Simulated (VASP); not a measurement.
# MgO2 (R-3m) in VASP: notebook

Runs on MgO2. Level: PBEsol. Tasks: single point.

All numbers are computed with VASP 6.6.1; they aren't measurements. Logs are shortened: lines on timing, memory, paths and dates and some standing lists are left out, and cuts for length are marked.

## (1) The cell of the first run

Symmetry: R-3m, No. 166, trigonal system. Conventional cell: a = 3.210 Å, b = 3.210 Å, c = 10.482 Å, α = 90.00°, β = 90.00°, γ = 120.00°. Mg (site symmetry -3m) has 12 O at 2.21 to 2.95 Å within 3.0 Å. Within 1.5 Å of O (site symmetry 3m) lie 1 O at 1.09 Å.

## (2) Single point, PBEsol (atoms displaced along a vibrational mode)

The input, INCAR:

```
SYSTEM = MgO2
  PREC = Accurate
  ENCUT = 840
  EDIFF = 1E-6
  ISMEAR = 0
  SIGMA = 0.05
  LREAL = .False.
  LASPH = .True.
  NELM = 120
  ALGO = Normal
  ISIF = 2
  LWAVE = .False.
  LCHARG = .True.
  GGA = PS
  LELF = .True.
  LVHAR = .True.
  NBANDS = 18
  GGA_COMPAT = .False.
```

The input, KPOINTS:

```
regular mesh
0
Gamma
  12 12 12
  0 0 0
```

The input, POSCAR:

```
MgO2
1.0
    1.6047610160      0.9265092046      3.4939788749
   -1.6047610160      0.9265092046      3.4939788749
    0.0000000000     -1.8530184092      3.4939788749
Mg O
1 2
Direct
    0.0000000000      0.0000000000      0.0000000000
    0.4478664435      0.4478664435      0.4478664435
    0.5521335565      0.5521335565      0.5521335565
```

Potentials or basis: VASP PAW PBE potentials, release 64 (Mg_sv, O).

On the command line:

```bash
$ cat potpaw_PBE.64/Mg_sv/POTCAR potpaw_PBE.64/O/POTCAR > POTCAR
$ mpirun -np 1 vasp_std > vasp.out
```

OUTCAR:

```text
SYSTEM = MgO2
   PREC = Accurate
   ENCUT = 840
   EDIFF = 1E-6
   ISMEAR = 0
   LREAL = .False.
   LASPH = .True.
   NELM = 120
   ISIF = 2
   GGA = PS

 ion  position               nearest neighbor table
   1  0.000  0.000  0.000-
   2  0.448  0.448  0.448-   3 1.09
   3  0.552  0.552  0.552-   2 1.09

  LATTYP: Found a trigonal (rhomboedric) cell.
 ALAT       =     3.9549419216
 COS(alpha) =     0.6707160928

  Lattice vectors:

 A1 = (   1.6047610160,   0.9265092046,   3.4939788749)
 A2 = (  -1.6047610160,   0.9265092046,   3.4939788749)
 A3 = (   0.0000000000,  -1.8530184092,   3.4939788749)

Analysis of symmetry for initial positions (statically):
=====================================================================
 Subroutine PRICEL returns:
 Original cell was already a primitive cell.

 Routine SETGRP: Setting up the symmetry group for a
 trigonal (rhombohedral) supercell.

 Subroutine GETGRP returns: Found 12 space group operations
 (whereof 12 operations were pure point group operations)
 out of a pool of 12 trial point group operations.

The static configuration has the point symmetry D_3d.

Analysis of symmetry for dynamics (positions and initial velocities):
=====================================================================
 Subroutine PRICEL returns:
 Original cell was already a primitive cell.

 Routine SETGRP: Setting up the symmetry group for a
 trigonal (rhombohedral) supercell.

 Subroutine GETGRP returns: Found 12 space group operations
 (whereof 12 operations were pure point group operations)
 out of a pool of 12 trial point group operations.

The dynamic configuration has the point symmetry D_3d.

 Subroutine INISYM returns: Found 12 space group operations
 (whereof 12 operations are pure point group operations),
 and found     1 'primitive' translations

----------------------------------------------------------------------------------------

                                     Primitive cell

  volume of cell :      31.1696

  direct lattice vectors                    reciprocal lattice vectors
     1.604761016  0.926509205  3.493978875     0.311572873  0.179886682  0.095402218
    -1.604761016  0.926509205  3.493978875    -0.311572873  0.179886682  0.095402218
     0.000000000 -1.853018409  3.493978875     0.000000000 -0.359773364  0.095402218

  length of vectors
     3.954941922  3.954941922  3.954941922     0.372207545  0.372207545  0.372207545

  position of ions in fractional coordinates (direct lattice)
     0.000000000  0.000000000  0.000000000
     0.447866443  0.447866443  0.447866443
     0.552133557  0.552133557  0.552133557

  ion indices of the primitive-cell ions
   primitive index   ion index
                 1           1
                 2           2
                 3           3

----------------------------------------------------------------------------------------

 KPOINTS: regular mesh

Automatic generation of k-mesh.
 Grid dimensions read from file:
 generate k-points for:   12   12   12

 Generating k-lattice:

  Cartesian coordinates                     Fractional coordinates (reciprocal lattice)
     0.025964406  0.014990557  0.007950185     0.083333333 -0.000000000  0.000000000
    -0.025964406  0.014990557  0.007950185    -0.000000000  0.083333333  0.000000000
     0.000000000 -0.029981114  0.007950185     0.000000000  0.000000000  0.083333333

  Length of vectors
     0.031017295  0.031017295  0.031017295

  Shift w.r.t. Gamma in fractional coordinates (k-lattice)
     0.000000000  0.000000000  0.000000000

 Subroutine IBZKPT returns following result:
 ===========================================

 Found    189 irreducible k-points:

 Following reciprocal coordinates:
            Coordinates               Weight
  0.000000  0.000000  0.000000      1.000000
  0.083333 -0.000000 -0.000000      6.000000
  0.166667 -0.000000  0.000000      6.000000
  0.250000 -0.000000  0.000000      6.000000
  0.333333 -0.000000  0.000000      6.000000
  0.416667 -0.000000  0.000000      6.000000
[... 16 lines left out ...]
  0.500000  0.166667  0.000000     12.000000
 -0.416667  0.166667  0.000000     12.000000
 [... further k-points ...]
   k-points           NKPTS =    189   k-points in BZ     NKDIM =    189   number of bands    NBANDS=     18
   number of dos      NEDOS =    301   number of ions     NIONS =      3
   total plane-waves  NPLWV =  64000
   dimension x,y,z NGX =    40 NGY =   40 NGZ =   40
   dimension x,y,z NGXF=    80 NGYF=   80 NGZF=   80
   ions per type =               1   2
   NGX,Y,Z   is equivalent  to a cutoff of  16.81, 16.81, 16.81 a.u.
   NGXF,Y,Z  is equivalent  to a cutoff of  33.63, 33.63, 33.63 a.u.
 SYSTEM =  MgO2
   PREC   = accura    normal or accurate (medium, high low for compatibility)
   ISTART =      0    job   : 0-new  1-cont  2-samecut
   ICHARG =      2    charge: 1-file 2-atom 10-const
   ISPIN  =      1    spin polarized calculation?
   LNONCOLLINEAR =      F non collinear calculations
   LSORBIT =      F    spin-orbit coupling
   LASPH  =      T    aspherical Exc in radial PAW
   ENCUT  =  840.0 eV  61.74 Ry    7.86 a.u.   9.35  9.35  9.35*2*pi/ulx,y,z
   NELM   =    120;   NELMIN=  2; NELMDL= -5     # of ELM steps
   EDIFF  = 0.1E-05   stopping-criterion for ELM
   LREAL  =      F    real-space projection
   EDIFFG = 0.1E-04   stopping-criterion for IOM
   NSW    =      0    number of steps for IOM
   IBRION =     -1    ionic relax: 0-MD 1-quasi-New 2-CG
   NFREE  =      0    steps in history (QN), initial steepest desc. (CG)
   ISIF   =      2    stress and relaxation
   ISYM   =      2    0-nonsym 1-usesym 2-fastsym
   POTIM  = 0.5000    time-step for ionic-motion
   TEBEG  =    0.0;   TEEND  =   0.0 temperature during run
   PSTRESS=    0.0 pullay stress
   NELECT =      22.0000    total number of electrons
   NUPDOWN=      -1.0000    fix difference up-down
   EMIN   =  10.00;   EMAX   =-10.00  energy-range for DOS
   EFERMI =   0.00;   METHOD = LEGACY
   ISMEAR =     0;   SIGMA  =   0.05  broadening in eV -4-tet -1-fermi 0-gaus
   EFERMI_NEDOS =   21; number of points for ismear=-14 and -15
   IALGO  =     38    algorithm
   IMIX   =      4    mixing-type and parameters
     AMIX     =   0.40;   BMIX     =  1.00
     AMIX_MAG =   1.60;   BMIX_MAG =  1.00
  volume/ion in A,a.u.               =      10.39        70.11
  Fermi-wavevector in a.u.,A,eV,Ry     =   1.457601  2.754466 28.906928  2.124599
  Thomas-Fermi vector in A             =   2.574383
   LORBIT       =      0    0 simple, 1 ext, 2 COOP (PROOUT), +10 PAW based schemes
   GGA     = PS    functional components
   LHFCALC =     F    Hartree Fock is set to
   AEXX    =    0.0000 exact exchange contribution
   IVDW    =     0    specifies the selected vdW correction
   LEPSILON=     F    determine dielectric tensor
   LRPA    =     F    only Hartree local field effects (RPA)
 non-spin polarized calculation
 Gauss-broadening in eV      SIGMA  =   0.05
  energy-cutoff  :      840.00
  volume of cell :       31.17
 maximum number of plane-waves:      1744
 NGX is ok and might be reduce to    40

 number of electron      21.9999995 magnetization

 Free energy of the ion-electron system (eV)
  ---------------------------------------------------
  ext. energy  EPLUGINS =         0.00000000
  ---------------------------------------------------
  free energy    TOTEN  =       -12.70374474 eV

  energy without entropy =      -12.70374474  energy(sigma->0) =      -12.70374474

 E-fermi :   5.4277     XC(G=0): -10.4525

 val. band max:        5.1849131730   @ k =   0.5000   0.5000   0.5000
 cond. band min:       6.9018780146   @ k =   0.2500   0.2500   0.2500
 fundamental gap:      1.7169648417
 Fermi energy:         5.4277134938

 k-point     1 :       0.0000    0.0000    0.0000
  band No.  band energies     occupation
      1     -70.6724      2.00000
      2     -37.6453      2.00000
      3     -37.6055      2.00000
      4     -37.6055      2.00000
      5     -25.3720      2.00000
      6      -9.4091      2.00000
[... 10 lines left out ...]
     17      18.9905      0.00000
     18      18.9905      0.00000

 k-point     2 :       0.0833   -0.0000   -0.0000
  band No.  band energies     occupation
      1     -70.6723      2.00000
      2     -37.6450      2.00000
      3     -37.6074      2.00000
      4     -37.6059      2.00000
      5     -25.3619      2.00000
      6      -9.4228      2.00000
[... 10 lines left out ...]
     17      18.6846      0.00000
     18      19.0064      0.00000

 k-point     3 :       0.1667   -0.0000    0.0000
  band No.  band energies     occupation
      1     -70.6719      2.00000
      2     -37.6444      2.00000
      3     -37.6127      2.00000
      4     -37.6070      2.00000
      5     -25.3342      2.00000
      6      -9.4566      2.00000
[... 10 lines left out ...]
     17      17.9852      0.00000
     18      19.0789      0.00000

 k-point     4 :       0.2500   -0.0000    0.0000
  band No.  band energies     occupation
      1     -70.6715      2.00000
      2     -37.6437      2.00000
      3     -37.6199      2.00000
      4     -37.6086      2.00000
      5     -25.2962      2.00000
      6      -9.4956      2.00000
[... 10 lines left out ...]
     17      18.1776      0.00000
     18      19.3233      0.00000

 k-point     5 :       0.3333   -0.0000    0.0000
  band No.  band energies     occupation
      1     -70.6710      2.00000
      2     -37.6429      2.00000
      3     -37.6270      2.00000
      4     -37.6102      2.00000
      5     -25.2580      2.00000
      6      -9.5276      2.00000
[... 10 lines left out ...]
     17      18.6109      0.00000
     18      19.9973      0.00000

 k-point     6 :       0.4167   -0.0000    0.0000
  band No.  band energies     occupation
      1     -70.6705      2.00000
      2     -37.6424      2.00000
      3     -37.6320      2.00000
      4     -37.6113      2.00000
      5     -25.2298      2.00000
      6      -9.5471      2.00000
[... 10 lines left out ...]
     17      18.7633      0.00000
     18      20.8673      0.00000

 k-point     7 :       0.5000   -0.0000    0.0000
  band No.  band energies     occupation
      1     -70.6705      2.00000
      2     -37.6424      2.00000
      3     -37.6339      2.00000
      4     -37.6117      2.00000
      5     -25.2195      2.00000
      6      -9.5535      2.00000
[... 10 lines left out ...]
     17      18.8019      0.00000
     18      21.2773      0.00000

 k-point     8 :       0.0833    0.0833   -0.0000
  band No.  band energies     occupation
      1     -70.6723      2.00000
      2     -37.6452      2.00000
      3     -37.6074      2.00000
      4     -37.6059      2.00000
      5     -25.3606      2.00000
      6      -9.4698      2.00000
[... 10 lines left out ...]
     17      18.5610      0.00000
     18      19.3529      0.00000
[... 229 lines left out ...]
     17      17.8317      0.00000
     18      20.3118      0.00000

 k-point    20 :       0.2500    0.1667    0.0000
  band No.  band energies     occupation
      1     -70.6716      2.00000
      2     -37.6444      2.00000
      3     -37.6167      2.00000
      4     -37.6085      2.00000
      5     -25.3053      2.00000
      6      -9.6644      2.00000
[... 10 lines left out ...]
     17      17.9405      0.00000
     18      20.4735      0.00000

 k-point    21 :       0.3333    0.1667    0.0000
  band No.  band energies     occupation
      1     -70.6712      2.00000
      2     -37.6437      2.00000
      3     -37.6219      2.00000
      4     -37.6108      2.00000
      5     -25.2727      2.00000
      6      -9.6912      2.00000
[... 10 lines left out ...]
     17      18.5795      0.00000
     18      20.3249      0.00000

 k-point    22 :       0.4167    0.1667    0.0000
  band No.  band energies     occupation
      1     -70.6707      2.00000
      2     -37.6430      2.00000
      3     -37.6268      2.00000
      4     -37.6134      2.00000
      5     -25.2410      2.00000
      6      -9.6813      2.00000
[... 10 lines left out ...]
     17      19.1718      0.00000
     18      20.3011      0.00000

 k-point    23 :       0.5000    0.1667    0.0000
  band No.  band energies     occupation
      1     -70.6704      2.00000
      2     -37.6423      2.00000
      3     -37.6302      2.00000
      4     -37.6154      2.00000
      5     -25.2188      2.00000
      6      -9.6402      2.00000
[... 10 lines left out ...]
     17      19.3156      0.00000
     18      20.2329      0.00000

 k-point    24 :      -0.4167    0.1667    0.0000
  band No.  band energies     occupation
      1     -70.6703      2.00000
      2     -37.6420      2.00000
      3     -37.6315      2.00000
      4     -37.6161      2.00000
      5     -25.2121      2.00000
      6      -9.5790      2.00000
[... 10 lines left out ...]
     17      19.0515      0.00000
     18      20.0955      0.00000

 [... further k-points ...]
[... 5 lines left out ...]
  --------------------------------------------------------------------------------------
  -------------------------------------------------------------------------------------
  Total       -2.3199650     -2.3199650     35.5375108      0.0000000     -0.0000000      0.0000000
  in kB     -119.2505475   -119.2505475   1826.6946539      0.0000000     -0.0000000      0.0000000
  external PRESSURE =     529.3978530 kB  Pullay stress =       0.0000000 kB

 VOLUME and BASIS-vectors are now :
 -----------------------------------------------------------------------------
  energy-cutoff  :      840.00
  volume of cell :       31.17
      direct lattice vectors                 reciprocal lattice vectors
     1.604761016  0.926509205  3.493978875     0.311572873  0.179886682  0.095402218
    -1.604761016  0.926509205  3.493978875    -0.311572873  0.179886682  0.095402218
     0.000000000 -1.853018409  3.493978875     0.000000000 -0.359773364  0.095402218

 POSITION                                       TOTAL-FORCE (eV/Angst)
 -----------------------------------------------------------------------------------
      0.00000      0.00000      0.00000         0.000000      0.000000      0.000000
      0.00000      0.00000      4.69451         0.000000      0.000000    -34.447071
      0.00000      0.00000      5.78743         0.000000     -0.000000     34.447071
 -----------------------------------------------------------------------------------
    total drift:                                0.000000     -0.000000      0.000000

  FREE ENERGIE OF THE ION-ELECTRON SYSTEM (eV)
  ---------------------------------------------------
  free  energy   TOTEN  =       -12.7037447374 eV

  energy  without entropy=      -12.7037447374  energy(sigma->0) =      -12.70374474
```

Wall time 2.3 min (1 thread of Intel Xeon 6975P-C (Granite Rapids), shared host); peak memory 0.36 GiB.

What came out:

- Free energy: -12.7037 eV
- Pressure: 52.9 GPa
- Largest force: 34.447 eV/Å
- Band gap on the k mesh: 1.72 eV (least direct gap 1.87 eV)

Forces in eV/Å, atoms in the order of the input:
```
Mg    0.000   0.000   0.000
O     0.000   0.000 -34.447
O     0.000   0.000  34.447
```

Levels at points of the mesh, in eV from the valence-band top:
| k point | band 8 | band 9 | band 10 | band 11 | band 12 | band 13 | band 14 | band 15 |
| --- | --- | --- | --- | --- | --- | --- | --- | --- |
| (0.00, 0.00, 0.00) | -9.10 | -9.10 | -0.59 | -0.59 | 1.86 | 7.55 | 8.51 | 11.64 |
| (0.50, 0.00, 0.00) | -10.24 | -9.40 | -1.70 | -1.11 | 4.29 | 5.30 | 9.33 | 9.67 |
| (0.50, 0.50, 0.00) | -9.65 | -9.59 | -2.79 | -0.22 | 4.62 | 4.69 | 8.57 | 8.59 |
| (0.50, 0.50, 0.50) | -9.26 | -9.26 | 0.00 | 0.00 | 2.03 | 2.41 | 11.15 | 11.15 |

Caveat: the cell differs from its parent crystal (atoms displaced along a vibrational mode); the standard files for N, O and F lose accuracy on very short bonds; the stress differs along the axes, from -12 to 183 GPa; the PAW data sets were made with another functional, which shifts forces and pressure a little.

## (3) Single point, PBEsol (atoms displaced along a vibrational mode)

The input, INCAR:

```
SYSTEM = MgO2
PREC = Accurate ; ENCUT = 840
EDIFF = 1E-6 ; ISMEAR = 0
SIGMA = 0.05 ; LREAL = .False.
LASPH = .True. ; NELM = 120
ALGO = Normal ; ISIF = 2
LWAVE = .False. ; LCHARG = .True.
GGA = PS ; LELF = .True.
LVHAR = .True. ; NBANDS = 18
GGA_COMPAT = .False.
```

KPOINTS is that of step 2.

The input, POSCAR:

```
MgO2
1.0
    1.6047610160      0.9265092046      3.4939788749
   -1.6047610160      0.9265092046      3.4939788749
    0.0000000000     -1.8530184092      3.4939788749
Mg O
1 2
Direct
    0.0000000000      0.0000000000      0.0000000000
    0.4383262218      0.4383262218      0.4383262218
    0.5616737782      0.5616737782      0.5616737782
```

Potentials or basis: VASP PAW PBE potentials, release 64 (Mg_sv, O).

On the command line:

```bash
$ cat potpaw_PBE.64/Mg_sv/POTCAR potpaw_PBE.64/O/POTCAR > POTCAR
$ mpirun -np 1 vasp_std > vasp.out
```

It took 3.7 min on 1 thread of Intel Xeon Platinum 8259CL at 2.50GHz (Skylake/Cascade Lake), shared host; peak memory 0.37 GiB.

It converged, with:

* Free energy: -16.5126 eV
* Pressure: 8.5 GPa
* Largest force: 8.412 eV/Å
* Band gap on the k mesh: 2.97 eV (least direct gap 3.11 eV)

Forces in eV/Å, atoms in the order of the input:
```
Mg   0.000  0.000  0.000
O    0.000  0.000 -8.412
O    0.000  0.000  8.412
```

Stress tensor (GPa, compression positive):
```
-9.36  0.00  0.00
 0.00 -9.36  0.00
 0.00  0.00 44.22
```

Levels at points of the mesh, in eV from the valence-band top:
```
           k point  band 7  band 8  band 9  band 10  band 11  band 12  band 13  band 14  band 15  band 16
(0.00, 0.00, 0.00)   -9.46   -5.49   -5.49    -0.66    -0.66     3.39     7.65    10.88    11.73    13.41
(0.50, 0.00, 0.00)   -8.22   -7.83   -5.84    -1.36    -1.13     6.09     7.15     8.86    11.89    11.98
(0.50, 0.50, 0.00)   -7.55   -7.35   -6.23    -2.39    -0.18     5.30     6.42     9.98    10.49    12.15
(0.50, 0.50, 0.50)   -6.79   -5.80   -5.80     0.00     0.00     3.29     3.58     9.63    12.86    12.86
```

Caveat: the cell differs from its parent crystal (atoms displaced along a vibrational mode); the stress differs along the axes, from -9 to 44 GPa; the PAW data sets were made with another functional, which shifts forces and pressure a little. A k mesh can miss the band edges.
